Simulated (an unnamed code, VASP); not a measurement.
**One calculation of Hf7GeO15, two programs**

File POSCAR:

```
Hf7GeO15
1.0
   -0.8929106200      5.2124939800      5.2775973300
    4.2687115500      0.0000000000      5.2725637200
    5.1616221700      5.2124939800     -0.0050336100
Hf Ge O
7 1 15
Direct
    0.4461892100      0.2640654800      0.0147176200
    0.9476726600      0.7832204600      0.5213751400
    0.0147803600      0.7781429800      0.9558539100
    0.5086485500      0.2692038200      0.4425110700
    0.0841190000      0.2082155500      0.4814344200
    0.5511698000      0.7428262300      0.9756851700
    0.9851127700      0.2281252400      0.0533159000
    0.5081265500      0.6671855700      0.5381400700
    0.1468684400      0.8381925000      0.6071999900
    0.6486809400      0.3311354100      0.1058017800
    0.1010816000      0.4176245000      0.1382233600
    0.6252577000      0.9321482800      0.6440738000
    0.3546602300      0.6516428500      0.9205910700
    0.8693891300      0.1710173400      0.3948381500
    0.3946047300      0.0971550500      0.3554238600
    0.8947912700      0.5854006300      0.8584199600
    0.2984138000      0.0321201300      0.0503254800
    0.0378986800      0.1317111400      0.7989543400
    0.5202883300      0.6155301400      0.3006650300
    0.1689653600      0.4639569700      0.4749869600
    0.7027100800      0.9723421200      0.9606831900
    0.4547200000      0.3725183100      0.6965960200
    0.9507145700      0.8725597800      0.2126895900
```

Contents of INCAR.step1:

```
ALGO = Normal ; EDIFF = 1E-5
ENCUT = 520 ; GGA = PE
GGA_COMPAT = False ; ISIF = 2
ISMEAR = -1 ; LASPH = True
LREAL = False ; LWAVE = True
NBANDS = 104 ; NELM = 120
PREC = Accurate ; SIGMA = 0.01
```

File INCAR.step2:

```
AEXX = 0.25 ; ALGO = Normal
EDIFF = 1E-6 ; ENCUT = 520
GGA = PE ; GGA_COMPAT = False
ISIF = 2 ; ISMEAR = -1
ISTART = 1 ; LASPH = True
LCHARG = True ; LELF = True
LHFCALC = True ; LREAL = False
LVHAR = True ; LWAVE = False
NBANDS = 104 ; NELM = 120
PREC = Accurate ; PRECFOCK = Fast
SIGMA = 0.01
```

KPOINTS

```
k-points
0
Gamma
  1 1 1
```

Input for the unnamed code:

```yaml
crystal:
  lattice:
    - [-0.89291062, 5.21249398, 5.27759733]
    - [4.26871155, 0.0, 5.27256372]
    - [5.16162217, 5.21249398, -0.00503361]
  atoms:
    - { symbol: Hf, position: [0.4461892, 0.26406549, 0.01471761] }
    - { symbol: Hf, position: [0.94767267, 0.78322044, 0.52137514] }
    - { symbol: Hf, position: [0.01478035, 0.77814297, 0.95585393] }
    - { symbol: Hf, position: [0.5086486, 0.26920381, 0.44251105] }
    - { symbol: Hf, position: [0.08411898, 0.20821556, 0.48143444] }
    - { symbol: Hf, position: [0.55116981, 0.74282622, 0.97568516] }
    - { symbol: Ge, position: [0.50812655, 0.66718558, 0.53814007] }
    - { symbol: Hf, position: [0.98511277, 0.22812524, 0.05331589] }
    - { symbol: O, position: [0.14686845, 0.83819251, 0.60719999] }
    - { symbol: O, position: [0.64868095, 0.33113544, 0.10580174] }
    - { symbol: O, position: [0.10108159, 0.4176245, 0.13822338] }
    - { symbol: O, position: [0.62525772, 0.93214826, 0.6440738] }
    - { symbol: O, position: [0.35466021, 0.65164285, 0.92059107] }
    - { symbol: O, position: [0.86938912, 0.17101734, 0.39483816] }
    - { symbol: O, position: [0.39460472, 0.09715507, 0.35542386] }
    - { symbol: O, position: [0.89479129, 0.58540063, 0.85841996] }
    - { symbol: O, position: [0.2984138, 0.03212013, 0.05032548] }
    - { symbol: O, position: [0.03789867, 0.13171113, 0.79895435] }
    - { symbol: O, position: [0.52028833, 0.61553014, 0.30066502] }
    - { symbol: O, position: [0.16896535, 0.46395697, 0.47498697] }
    - { symbol: O, position: [0.70271008, 0.97234212, 0.9606832] }
    - { symbol: O, position: [0.45472, 0.3725183, 0.69659602] }
    - { symbol: O, position: [0.95071456, 0.87255979, 0.21268959] }
basis:
  ecutwfc: 420
  xc_grid: 2
hamiltonian:
  xc: pbe0
  pseudopotentials: { kind: paw, paw: { folder: soft_1 } }
kpoints:
  mp_grid: { grid: [1, 1, 1] }
scf:
  occupations: { method: fermi_dirac, width: 0.01 }
  max_iter: 120
output:
  forces: true
  eigenvalues: true
checkpoint:
  write: "../q0.start.pbe0.run"
  compress: false
  write_wavefunctions: false
  write_every: 100000
```

Alike in both runs: task single point; functional PBE0; k mesh 1 × 1 × 1; occupations fermi-dirac, width 0.01 eV; no spin polarisation.

|  | VASP | unnamed code |
| --- | --- | --- |
| version | VASP 6.6.1 | unnamed code |
| potentials or method | VASP PAW PBE potentials, release 64 (Hf_pv, Ge_d, O) | plane-wave PAW DFT |
| plane-wave cutoff (eV) | 520 | 420 |
| valence electrons in the cell | 174 | 286 |

```tsv
	VASP	unnamed code	unnamed code less VASP
gap on the k mesh at the Fermi level (eV)	4.71	4.59	-0.124
rms of the force components (eV/Å)	0.142	0.125	-0.0170
```

VASP's potentials hold 174 valence electrons a cell and the unnamed code's 286, so a difference there can come from the potentials and not from the codes. The unnamed code's warnings: gap may close across zone.

Spin-orbit coupling is off throughout.

Time and hardware:

|  | unnamed code | VASP |
| --- | --- | --- |
| wall time | 8.9 s | not given |
| run on | 2 threads | 1 core |
| processor | AMD EPYC 7R13 (Zen 3) | Intel Xeon Platinum 8375C (Ice Lake) |
| GPUs | 1 NVIDIA H100 GPU | none |
| launch command | not recorded | `mpirun -np 1 vasp_gam > vasp.out` |

Each time is that of a single run on a host shared with other jobs, which can slow it. A run may also have computed things that aren't shown. The unnamed code was a development build.
